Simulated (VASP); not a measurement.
# ScTiN2 (P4/mmm) in VASP: further runs, part 2 of 2

VASP 6.6.1.

## (4) Relaxation of cell and atoms, PBE

INCAR

```
ALGO = Normal ; EDIFF = 1E-7
EDIFFG = -0.01 ; ENCUT = 600
GGA = PE ; GGA_COMPAT = False
IBRION = 2 ; ISIF = 3
ISMEAR = 0 ; LASPH = True
LCHARG = False ; LREAL = False
LWAVE = False ; NELM = 120
NELMIN = 4 ; NSW = 100
PREC = Accurate ; SIGMA = 0.1
```

KPOINTS

```
k-points
0
Gamma
  12 12 16
```

POSCAR

```
ScTiN2
1.0
    3.9261587233      0.0000000000      0.0000000000
    0.0000000000      3.9261587233      0.0000000000
    0.0000000000      0.0000000000      3.0344601305
Sc Ti N
1 1 2
Direct
    0.5000000000      0.5000000000      0.5000000000
    0.0000000000      0.0000000000      0.0000000000
    0.5000000000      0.0000000000      0.0000000000
    0.0000000000      0.5000000000      0.0000000000
```

Potentials or basis: VASP PAW PBE potentials, release 64 (Sc_sv, Ti_sv, N).

Started as:

```sh
> cat potpaw_PBE.64/Sc_sv/POTCAR potpaw_PBE.64/Ti_sv/POTCAR potpaw_PBE.64/N/POTCAR > POTCAR
> mpirun -np 1 vasp_std > vasp.out
```

OUTCAR:

```text
EDIFF = 1E-7
   EDIFFG = -0.01
   ENCUT = 600
   GGA = PE
   IBRION = 2
   ISIF = 3
   ISMEAR = 0
   LASPH = True
   LREAL = False
   NELM = 120
   NELMIN = 4
   NSW = 100
   PREC = Accurate

 ion  position               nearest neighbor table
   1  0.500  0.500  0.500-   3 2.48   4 2.48   3 2.48   4 2.48   3 2.48   3 2.48   4 2.48   4 2.48
                             2 3.16   2 3.16   2 3.16   2 3.16   2 3.16   2 3.16   2 3.16   2 3.16
   2  0.000  0.000  0.000-   3 1.96   4 1.96   4 1.96   3 1.96   1 3.16   1 3.16   1 3.16   1 3.16
                             1 3.16   1 3.16   1 3.16   1 3.16
   3  0.500  0.000  0.000-   2 1.96   2 1.96   1 2.48   1 2.48   1 2.48   1 2.48
   4  0.000  0.500  0.000-   2 1.96   2 1.96   1 2.48   1 2.48   1 2.48   1 2.48

  LATTYP: Found a simple tetragonal cell.
 ALAT       =     3.9261587233
 C/A-ratio  =     0.7728826938

  Lattice vectors:

 A1 = (   3.9261587233,   0.0000000000,   0.0000000000)
 A2 = (   0.0000000000,   3.9261587233,   0.0000000000)
 A3 = (   0.0000000000,   0.0000000000,   3.0344601305)

Analysis of symmetry for initial positions (statically):
=====================================================================
 Subroutine PRICEL returns:
 Original cell was already a primitive cell.

 Routine SETGRP: Setting up the symmetry group for a
 simple tetragonal supercell.

 Subroutine GETGRP returns: Found 16 space group operations
 (whereof 16 operations were pure point group operations)
 out of a pool of 16 trial point group operations.

The static configuration has the point symmetry D_4h.

Analysis of symmetry for dynamics (positions and initial velocities):
=====================================================================
 Subroutine PRICEL returns:
 Original cell was already a primitive cell.

 Routine SETGRP: Setting up the symmetry group for a
 simple tetragonal supercell.

 Subroutine GETGRP returns: Found 16 space group operations
 (whereof 16 operations were pure point group operations)
 out of a pool of 16 trial point group operations.

The dynamic configuration has the point symmetry D_4h.

 Subroutine INISYM returns: Found 16 space group operations
 (whereof 16 operations are pure point group operations),
 and found     1 'primitive' translations

----------------------------------------------------------------------------------------

                                     Primitive cell

  volume of cell :      46.7754

  direct lattice vectors                    reciprocal lattice vectors
     3.926158723  0.000000000  0.000000000     0.254701878  0.000000000  0.000000000
     0.000000000  3.926158723  0.000000000     0.000000000  0.254701878  0.000000000
     0.000000000  0.000000000  3.034460130     0.000000000  0.000000000  0.329547912

  length of vectors
     3.926158723  3.926158723  3.034460130     0.254701878  0.254701878  0.329547912

  position of ions in fractional coordinates (direct lattice)
     0.500000000  0.500000000  0.500000000
     0.000000000  0.000000000  0.000000000
     0.500000000  0.000000000  0.000000000
     0.000000000  0.500000000  0.000000000

  ion indices of the primitive-cell ions
   primitive index   ion index
                 1           1
                 2           2
                 3           3
                 4           4

----------------------------------------------------------------------------------------

 KPOINTS: k-points

[... 53 lines left out ...]
   dimension x,y,z NGXF=    64 NGYF=   64 NGZF=   48
   ions per type =               1   1   2
   NGX,Y,Z   is equivalent  to a cutoff of  13.55, 13.55, 13.15 a.u.
   NGXF,Y,Z  is equivalent  to a cutoff of  27.10, 27.10, 26.30 a.u.
 SYSTEM =  unknown system
   PREC   = accura    normal or accurate (medium, high low for compatibility)
   ISTART =      0    job   : 0-new  1-cont  2-samecut
   ICHARG =      2    charge: 1-file 2-atom 10-const
   ISPIN  =      1    spin polarized calculation?
   LNONCOLLINEAR =      F non collinear calculations
   LSORBIT =      F    spin-orbit coupling
   LASPH  =      T    aspherical Exc in radial PAW
   ENCUT  =  600.0 eV  44.10 Ry    6.64 a.u.   7.84  7.84  6.06*2*pi/ulx,y,z
   NELM   =    120;   NELMIN=  4; NELMDL= -5     # of ELM steps
   EDIFF  = 0.1E-06   stopping-criterion for ELM
   LREAL  =      F    real-space projection
   EDIFFG = -.1E-01   stopping-criterion for IOM
   NSW    =    100    number of steps for IOM
   IBRION =      2    ionic relax: 0-MD 1-quasi-New 2-CG
   NFREE  =      1    steps in history (QN), initial steepest desc. (CG)
   ISIF   =      3    stress and relaxation
   ISYM   =      2    0-nonsym 1-usesym 2-fastsym
   POTIM  = 0.5000    time-step for ionic-motion
   TEBEG  =    0.0;   TEEND  =   0.0 temperature during run
   PSTRESS=    0.0 pullay stress
   NELECT =      33.0000    total number of electrons
   NUPDOWN=      -1.0000    fix difference up-down
   EMIN   =  10.00;   EMAX   =-10.00  energy-range for DOS
   EFERMI =   0.00;   METHOD = LEGACY
   ISMEAR =     0;   SIGMA  =   0.10  broadening in eV -4-tet -1-fermi 0-gaus
   EFERMI_NEDOS =   21; number of points for ismear=-14 and -15
   IALGO  =     38    algorithm
   IMIX   =      4    mixing-type and parameters
     AMIX     =   0.40;   BMIX     =  1.00
     AMIX_MAG =   1.60;   BMIX_MAG =  1.00
  volume/ion in A,a.u.               =      11.69        78.91
  Fermi-wavevector in a.u.,A,eV,Ry     =   1.457383  2.754055 28.898310  2.123966
  Thomas-Fermi vector in A             =   2.574191
   LORBIT       =      0    0 simple, 1 ext, 2 COOP (PROOUT), +10 PAW based schemes
   GGA     = PE    functional components
   LHFCALC =     F    Hartree Fock is set to
   AEXX    =    0.0000 exact exchange contribution
   IVDW    =     0    specifies the selected vdW correction
   LEPSILON=     F    determine dielectric tensor
   LRPA    =     F    only Hartree local field effects (RPA)
 conjugate gradient relaxation of ions
 non-spin polarized calculation
 Gauss-broadening in eV      SIGMA  =   0.10
  energy-cutoff  :      600.00
  volume of cell :       46.78
 maximum number of plane-waves:      1584
 NGX is ok and might be reduce to    32
   NGX = 15   NGY = 15   NGZ = 13

--------------------------------------- Ionic step        1  -------------------------------------------

 number of electron      32.9999998 magnetization

 Free energy of the ion-electron system (eV)
  ---------------------------------------------------
  ext. energy  EPLUGINS =         0.00000000
  ---------------------------------------------------
  free energy    TOTEN  =       -35.52373435 eV

  energy without entropy =      -35.51453834  energy(sigma->0) =      -35.51913635

------------------------ aborting loop because EDIFF is reached ----------------------------------------

  FORCE on cell =-STRESS in cart. coord.  units (eV):
  Direction    XX          YY          ZZ          XY          YZ          ZX
  --------------------------------------------------------------------------------------
  -------------------------------------------------------------------------------------
  Total        0.1082019      0.1082019      0.2583165      0.0000000      0.0000000      0.0000000
  in kB        3.7061951      3.7061951      8.8480107      0.0000000      0.0000000      0.0000000
  external PRESSURE =       5.4201336 kB  Pullay stress =       0.0000000 kB
[... 139 lines left out ...]
--------------------------------------- Ionic step        5  -------------------------------------------

 number of electron      32.9999998 magnetization

 Free energy of the ion-electron system (eV)
  ---------------------------------------------------
  ext. energy  EPLUGINS =         0.00000000
  ---------------------------------------------------
  free energy    TOTEN  =       -35.52417848 eV

  energy without entropy =      -35.51495425  energy(sigma->0) =      -35.51956636

 E-fermi :   6.8256     XC(G=0): -11.7881

 val. band max:        6.8254665721   @ k =   0.2500   0.1667   0.1875
 cond. band min:       6.8351831228   @ k =   0.4167   0.4167   0.4375
 fundamental gap:      0.0097165507
 Fermi energy:         6.8256148630

 k-point     1 :       0.0000    0.0000    0.0000
  band No.  band energies     occupation
      1     -49.6987      2.00000
      2     -42.7940      2.00000
      3     -26.0095      2.00000
      4     -26.0095      2.00000
      5     -25.9013      2.00000
      6     -21.3439      2.00000
[... 541 lines left out ...]
     19      10.0696      0.00000
     20      10.2207      0.00000

 [... further k-points ...]

------------------------ aborting loop because EDIFF is reached ----------------------------------------

  FORCE on cell =-STRESS in cart. coord.  units (eV):
  Direction    XX          YY          ZZ          XY          YZ          ZX
  --------------------------------------------------------------------------------------
  -------------------------------------------------------------------------------------
  Total        0.0000092      0.0000092     -0.0016173      0.0000000     -0.0000000      0.0000000
  in kB        0.0003144      0.0003144     -0.0551765      0.0000000     -0.0000000      0.0000000
  external PRESSURE =      -0.0181826 kB  Pullay stress =       0.0000000 kB
[... 19 lines left out ...]
  FREE ENERGIE OF THE ION-ELECTRON SYSTEM (eV)
  ---------------------------------------------------
  free  energy   TOTEN  =       -35.5241784763 eV

  energy  without entropy=      -35.5149542477  energy(sigma->0) =      -35.51956636

 reached required accuracy - stopping structural energy minimisation
```

Run time: 13 min. Hardware: 1 thread of Oxide Virtual Turin-like, shared host; peak memory 0.4 GiB.

Results:

```
Free energy                           : -35.5242 eV
Relaxed volume                        : 11.74 Å³/atom
Relaxed cell                          : a = 3.928 Å, b = 3.928 Å, c = 3.044 Å, α = 90.00°, β = 90.00°, γ = 90.00°
Space group after relaxing (to 0.1 Å) : P4/mmm (No. 123)
Energy gained by relaxing             : 0.1 meV/atom
Ionic steps                           : 5
Pressure after relaxing               : 0.0 GPa
Band gap on the k mesh                : zero (an odd number of electrons rules out a gap without spin polarisation)
```

Step by step:
| step | energy change (eV) | largest force (eV/Å) | pressure (GPa) | volume (Å³) |
| --- | --- | --- | --- | --- |
| 1 | 0.0000 | 0.0000 | 0.54 | 46.78 |
| 2 | -0.0003 | 0.0000 | -0.39 | 47.04 |
| 3 | -0.0004 | 0.0000 | -0.11 | 46.96 |
| 4 | -0.0004 | 0.0000 | 0.06 | 46.96 |
| 5 | -0.0004 | 0.0000 | 0.00 | 46.96 |

Final structure:
```yaml
crystal:
  lattice:
    - [3.92797, 0.00000, 0.00000]
    - [0.00000, 3.92797, 0.00000]
    - [0.00000, 0.00000, 3.04374]
  atoms:
    - { symbol: Sc, position: [0.50000, 0.50000, 0.50000] }
    - { symbol: Ti, position: [0.00000, 0.00000, 0.00000] }
    - { symbol: N, position: [0.50000, 0.00000, 0.00000] }
    - { symbol: N, position: [0.00000, 0.50000, 0.00000] }
```

Caveat: an odd number of electrons without spin polarisation forces a metal; a magnetic or distorted state may lie lower.

## (5) Summary

| task | spin | cell | k mesh | gap on the mesh (eV) | pressure (GPa) |
| --- | --- | --- | --- | --- | --- |
| single point | collinear | a = 3.926, b = 3.926, c = 3.034 Å, 4 atoms | 4 × 4 × 6 | none | 0.5 |
| single point | off | a = 3.926, b = 3.926, c = 3.043 Å, 4 atoms | 12 × 12 × 16 | none | 0.3 |
| relaxation of cell and atoms | off | relaxed from a = 3.926, b = 3.926, c = 3.034 Å, 4 atoms | 12 × 12 × 16 | none | 0.0 |

Alike in all rows: level PBE; potentials or basis VASP PAW PBE potentials, release 64 (Sc_sv, Ti_sv, N); cutoff (eV) 600; smearing gaussian 0.1 eV.

Caveats: some runs use coarse meshes; an odd number of electrons without spin polarisation forces a metal (at least some runs); a magnetic or distorted state may lie lower (at least some runs); a moment this small can come from the mesh or the smearing (at least some runs).

Absolute energies hang on the potentials; compare differences alone.
